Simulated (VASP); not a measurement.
# BiTe (P-3m1) in VASP: settings compared, part 2 of 3

VASP 6.6.1. The steps go on from the part before.

**3. Electric field gradients, LDA**

Contents of INCAR:

```
SYSTEM = BiTe
ALGO = Normal ; EDIFF = 1E-8
ENCUT = 520 ; GGA = CA
ISIF = 2 ; ISMEAR = -1
KPAR = 4 ; LASPH = .True.
LCHARG = .False. ; LEFG = .True.
LREAL = .False. ; LWAVE = .False.
NBANDS = 75 ; NELM = 80
PREC = Accurate ; SIGMA = 0.05
```

Contents of KPOINTS:

```
k-points
0
Gamma
  11 11 2
  0 0 0
```

Contents of POSCAR:

```
BiTe
1.0
    4.4219981227      0.0000000000      0.0000000000
   -2.2109990613      3.8295627097      0.0000000000
    0.0000000000      0.0000000000     24.0500000000
Bi Te
6 6
Direct
    0.0000000000      0.0000000000      0.1247650301
    0.0000000000      0.0000000000      0.8752349699
    0.3333333333      0.6666666667      0.2916185139
    0.6666666667      0.3333333333      0.7083814861
    0.6666666667      0.3333333333      0.4649501255
    0.3333333333      0.6666666667      0.5350498745
    0.3333333333      0.6666666667      0.0535933258
    0.6666666667      0.3333333333      0.9464066742
    0.6666666667      0.3333333333      0.2087189294
    0.3333333333      0.6666666667      0.7912810706
    0.0000000000      0.0000000000      0.3636049667
    0.0000000000      0.0000000000      0.6363950333
```

Potentials or basis: VASP PAW LDA potentials, release 64 (Bi_d, Te).

On the command line:

```console
$ cat potpaw_LDA.64/Bi_d/POTCAR potpaw_LDA.64/Te/POTCAR > POTCAR
$ mpirun -np 4 vasp_std > vasp.out
```

OUTCAR:

```text
SYSTEM = BiTe
   EDIFF = 1E-8
   ENCUT = 520
   GGA = CA
   ISIF = 2
   ISMEAR = -1
   LASPH = .True.
   LREAL = .False.
   NELM = 80
   PREC = Accurate

 ion  position               nearest neighbor table
   1  0.000  0.000  0.125-   7 3.07   7 3.07   7 3.07   9 3.25   9 3.25   9 3.25
   2  0.000  0.000  0.875-   8 3.07   8 3.07   8 3.07  10 3.25  10 3.25  10 3.25
   3  0.333  0.667  0.292-  11 3.08  11 3.08  11 3.08   9 3.24   9 3.24   9 3.24
   4  0.667  0.333  0.708-  12 3.08  12 3.08  12 3.08  10 3.24  10 3.24  10 3.24
   5  0.667  0.333  0.465-   6 3.06   6 3.06   6 3.06  11 3.53  11 3.53  11 3.53
   6  0.333  0.667  0.535-   5 3.06   5 3.06   5 3.06  12 3.53  12 3.53  12 3.53
   7  0.333  0.667  0.054-   1 3.07   1 3.07   1 3.07   8 3.63   8 3.63   8 3.63
   8  0.667  0.333  0.946-   2 3.07   2 3.07   2 3.07   7 3.63   7 3.63   7 3.63
   9  0.667  0.333  0.209-   3 3.24   3 3.24   3 3.24   1 3.25   1 3.25   1 3.25
  10  0.333  0.667  0.791-   4 3.24   4 3.24   4 3.24   2 3.25   2 3.25   2 3.25
  11  0.000  0.000  0.364-   3 3.08   3 3.08   3 3.08   5 3.53   5 3.53   5 3.53
  12  0.000  0.000  0.636-   4 3.08   4 3.08   4 3.08   6 3.53   6 3.53   6 3.53

  LATTYP: Found a hexagonal cell.
 ALAT       =     4.4219981227
 C/A-ratio  =     5.4387178223

  Lattice vectors:

 A1 = (   4.4219981227,   0.0000000000,   0.0000000000)
 A2 = (  -2.2109990613,   3.8295627097,   0.0000000000)
 A3 = (   0.0000000000,   0.0000000000,  24.0500000000)

Analysis of symmetry for initial positions (statically):
=====================================================================
 Subroutine PRICEL returns:
 Original cell was already a primitive cell.

 Routine SETGRP: Setting up the symmetry group for a
 hexagonal supercell.

 Subroutine GETGRP returns: Found 12 space group operations
 (whereof 12 operations were pure point group operations)
 out of a pool of 24 trial point group operations.

The static configuration has the point symmetry D_3d.

Analysis of symmetry for dynamics (positions and initial velocities):
=====================================================================
 Subroutine PRICEL returns:
 Original cell was already a primitive cell.

 Routine SETGRP: Setting up the symmetry group for a
 hexagonal supercell.

 Subroutine GETGRP returns: Found 12 space group operations
 (whereof 12 operations were pure point group operations)
 out of a pool of 24 trial point group operations.

The dynamic configuration has the point symmetry D_3d.

 Subroutine INISYM returns: Found 12 space group operations
 (whereof 12 operations are pure point group operations),
 and found     1 'primitive' translations

----------------------------------------------------------------------------------------

                                     Primitive cell

  volume of cell :     407.2704

  direct lattice vectors                    reciprocal lattice vectors
[... 160 lines left out ...]
 Fermi energy:         6.2962105528

 k-point     1 :       0.0000    0.0000    0.0000
  band No.  band energies     occupation
      1     -17.1036      2.00000
      2     -17.1036      2.00000
      3     -17.1036      2.00000
      4     -17.1036      2.00000
      5     -17.0907      2.00000
      6     -17.0906      2.00000
[... 1861 lines left out ...]
     74       8.9729      0.00000
     75       9.0241      0.00000

 [... further k-points ...]

------------------------ aborting loop because EDIFF is reached ----------------------------------------

  FORCE on cell =-STRESS in cart. coord.  units (eV):
  Direction    XX          YY          ZZ          XY          YZ          ZX
  --------------------------------------------------------------------------------------
  -------------------------------------------------------------------------------------
  Total       -3.7135767     -3.7135767     -4.3494331     -0.0000000      0.0000000     -0.0000000
  in kB      -14.6089890    -14.6089890    -17.1104100     -0.0000000      0.0000000     -0.0000000
  external PRESSURE =     -15.4427960 kB  Pullay stress =       0.0000000 kB

 VOLUME and BASIS-vectors are now :
 -----------------------------------------------------------------------------
  energy-cutoff  :      520.00
  volume of cell :      407.27
      direct lattice vectors                 reciprocal lattice vectors
     4.421998123  0.000000000  0.000000000     0.226142113  0.130563210  0.000000000
    -2.210999061  3.829562710  0.000000000     0.000000000  0.261126420  0.000000000
     0.000000000  0.000000000 24.050000000     0.000000000  0.000000000  0.041580042

 POSITION                                       TOTAL-FORCE (eV/Angst)
 -----------------------------------------------------------------------------------
      0.00000      0.00000      3.00060         0.000000     -0.000000     -0.023422
      0.00000      0.00000     21.04940        -0.000000      0.000000      0.023422
     -0.00000      2.55304      7.01343         0.000000      0.000000      0.017671
      2.21100      1.27652     17.03657        -0.000000     -0.000000     -0.017671
      2.21100      1.27652     11.18205         0.000000      0.000000      0.146708
     -0.00000      2.55304     12.86795         0.000000     -0.000000     -0.146708
     -0.00000      2.55304      1.28892         0.000000      0.000000      0.110303
      2.21100      1.27652     22.76108        -0.000000     -0.000000     -0.110303
      2.21100      1.27652      5.01969        -0.000000      0.000000      0.001967
     -0.00000      2.55304     19.03031        -0.000000      0.000000     -0.001967
      0.00000      0.00000      8.74470        -0.000000     -0.000000     -0.087726
      0.00000      0.00000     15.30530        -0.000000      0.000000      0.087726
 -----------------------------------------------------------------------------------
    total drift:                                0.000000     -0.000000     -0.000000

  FREE ENERGIE OF THE ION-ELECTRON SYSTEM (eV)
  ---------------------------------------------------
  free  energy   TOTEN  =       -52.3026173990 eV

  energy  without entropy=      -52.2995620328  energy(sigma->0) =      -52.30108972

 Electric field gradients (V/A^2)
---------------------------------------------------------------------
 ion       V_xx      V_yy      V_zz      V_xy      V_xz      V_yz
---------------------------------------------------------------------
   1      -5.466    -5.464    10.929     0.002     0.000    -0.000
   2      -5.466    -5.464    10.929     0.002     0.000    -0.000
   3     -14.340   -14.339    28.679     0.002     0.000    -0.000
   4     -14.340   -14.339    28.679     0.002     0.000    -0.000
   5     -34.049   -34.047    68.095     0.002    -0.000     0.000
   6     -34.049   -34.047    68.095     0.002    -0.000     0.000
   7       5.336     5.336   -10.673    -0.000    -0.000     0.000
   8       5.336     5.336   -10.673    -0.000    -0.000     0.000
   9     -38.321   -38.322    76.643    -0.000    -0.000     0.000
  10     -38.321   -38.322    76.643    -0.000    -0.000     0.000
  11      -2.221    -2.221     4.442    -0.000    -0.000     0.000
  12      -2.221    -2.221     4.442    -0.000    -0.000     0.000
---------------------------------------------------------------------

 Electric field gradients after diagonalization (V/A^2)
 (convention: |V_zz| > |V_xx| > |V_yy|)
----------------------------------------------------------------------
 ion       V_xx      V_yy      V_zz     asymmetry (V_yy - V_xx)/ V_zz
----------------------------------------------------------------------
   1      -5.467    -5.463    10.929       0.000
   2      -5.467    -5.463    10.929       0.000
   3     -14.341   -14.338    28.679       0.000
   4     -14.341   -14.338    28.679       0.000
   5     -34.050   -34.046    68.095       0.000
   6     -34.050   -34.046    68.095       0.000
   7       5.337     5.336   -10.673       0.000
   8       5.337     5.336   -10.673       0.000
   9     -38.322   -38.321    76.643       0.000
  10     -38.322   -38.321    76.643       0.000
  11      -2.221    -2.221     4.442       0.000
  12      -2.221    -2.221     4.442       0.000
----------------------------------------------------------------------

           NMR quadrupolar parameters

 Cq : quadrupolar parameter    Cq=e*Q*V_zz/h
 eta: asymmetry parameters     (V_yy - V_xx)/ V_zz
 Q  : nuclear electric quadrupole moment in mb (millibarn)
----------------------------------------------------------------------
 ion       Cq(MHz)       eta       Q (mb)
----------------------------------------------------------------------
   1       0.026       0.000       1.000
   2       0.026       0.000       1.000
   3       0.069       0.000       1.000
   4       0.069       0.000       1.000
   5       0.165       0.000       1.000
   6       0.165       0.000       1.000
   7      -0.026       0.000       1.000
   8      -0.026       0.000       1.000
   9       0.185       0.000       1.000
  10       0.185       0.000       1.000
  11       0.011       0.000       1.000
  12       0.011       0.000       1.000
----------------------------------------------------------------------
```

Run time: 5.3 min. Hardware: 4 MPI ranks of AMD EPYC 9R45 (Zen 5), shared host; peak memory 0.86 GiB.

What came out:

| Item | Value |
| --- | --- |
| Free energy | -52.3026 eV |
| Pressure | -1.5 GPa |
| Largest force | 0.147 eV/Å |
| Band gap on the k mesh | 0.16 eV (least direct gap 0.24 eV) |
| Largest electric field gradient by atom | Bi +10.9, +28.7, +68.1 (each value once); Te -10.7, +76.6, +4.4 (each value once) V/Å² |

Forces in eV/Å, atoms in the order of the input:
```
Bi   0.000  0.000 -0.023
Bi   0.000  0.000  0.023
Bi   0.000  0.000  0.018
Bi   0.000  0.000 -0.018
Bi   0.000  0.000  0.147
Bi   0.000  0.000 -0.147
Te   0.000  0.000  0.110
Te   0.000  0.000 -0.110
Te   0.000  0.000  0.002
Te   0.000  0.000 -0.002
Te   0.000  0.000 -0.088
Te   0.000  0.000  0.088
```

Electric field gradients, principal values (V/Å²):
| atom | least | middle | greatest (by size) |
| --- | --- | --- | --- |
| 1 Bi | -5.463 | -5.467 | 10.929 |
| 2 Bi | -5.463 | -5.467 | 10.929 |
| 3 Bi | -14.338 | -14.341 | 28.679 |
| 4 Bi | -14.338 | -14.341 | 28.679 |
| 5 Bi | -34.046 | -34.050 | 68.095 |
| 6 Bi | -34.046 | -34.050 | 68.095 |
| 7 Te | 5.336 | 5.337 | -10.673 |
| 8 Te | 5.336 | 5.337 | -10.673 |
| 9 Te | -38.321 | -38.322 | 76.643 |
| 10 Te | -38.321 | -38.322 | 76.643 |
| 11 Te | -2.221 | -2.221 | 4.442 |
| 12 Te | -2.221 | -2.221 | 4.442 |

Caveat: without QUAD_EFG the Cq values of the log hold for a quadrupole moment of 1 mb, not for the nuclei; spin-orbit coupling is left out, which moves the levels of the heavy elements. A k mesh can miss the band edges.

(Part 2 of 3 ends here.)
